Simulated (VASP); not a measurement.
A run of VASP 6.6.1:

POSCAR

```
Sn
1.0
   -1.8662320419      1.8662320419      1.9230715965
    1.8662320419     -1.8662320419      1.9230715965
    1.8662320419      1.8662320419     -1.9230715965
Sn
1
Direct
    0.0000000000      0.0000000000      0.0000000000
```

Contents of INCAR.step1:

```
SYSTEM = Sn
PREC     = Accurate       ! precision mode
ENCUT    = 520            ! plane-wave cutoff, eV
ISMEAR   = 0              ! smearing method
SIGMA    = 0.15           ! smearing width, eV
LREAL    = .FALSE.        ! projectors in reciprocal space
LASPH    = .TRUE.         ! aspherical terms in the spheres
NELM     = 80             ! most SCF steps
NBANDS   = 13             ! bands
GGA      = PE             ! functional
ALGO     = Normal         ! electronic algorithm
EDIFF    = 1E-4           ! SCF threshold, eV
LWAVE    = .TRUE.         ! write WAVECAR
LCHARG   = .FALSE.        ! write CHGCAR
```

Contents of INCAR.step2:

```
SYSTEM = Sn
PREC     = Accurate       ! precision mode
ENCUT    = 520            ! plane-wave cutoff, eV
EDIFF    = 1E-6           ! SCF threshold, eV
ISMEAR   = 0              ! smearing method
SIGMA    = 0.15           ! smearing width, eV
LREAL    = .FALSE.        ! projectors in reciprocal space
LASPH    = .TRUE.         ! aspherical terms in the spheres
NELM     = 80             ! most SCF steps
ALGO     = Normal         ! electronic algorithm
ISIF     = 2              ! what is computed and relaxed
LWAVE    = .FALSE.        ! write WAVECAR
LCHARG   = .FALSE.        ! write CHGCAR
METAGGA  = R2SCAN         ! meta-GGA
LMIXTAU  = .TRUE.       
NBANDS   = 13             ! bands
ISTART   = 1
```

Contents of KPOINTS:

```
regular mesh
0
G
  18 18 18
  0 0 0
```

Potentials or basis: VASP PAW PBE potentials, release 64 (Sn_d).

Command:

```console
$ cat potpaw_PBE.64/Sn_d/POTCAR > POTCAR
$ cp INCAR.step1 INCAR
$ mpirun -np 1 vasp_std > vasp.out
$ cp INCAR.step2 INCAR
$ mpirun -np 1 vasp_std > vasp.out
```

Hardware: 1 thread of Oxide Virtual Turin-like Processor, with other jobs on the host.

Question: Estimate the wall time of this run.

Answer: It took 5.1 min on 1 thread of Oxide Virtual Turin-like Processor, with other jobs on the host, peak memory 0.23 GiB. Counts: k points 480.
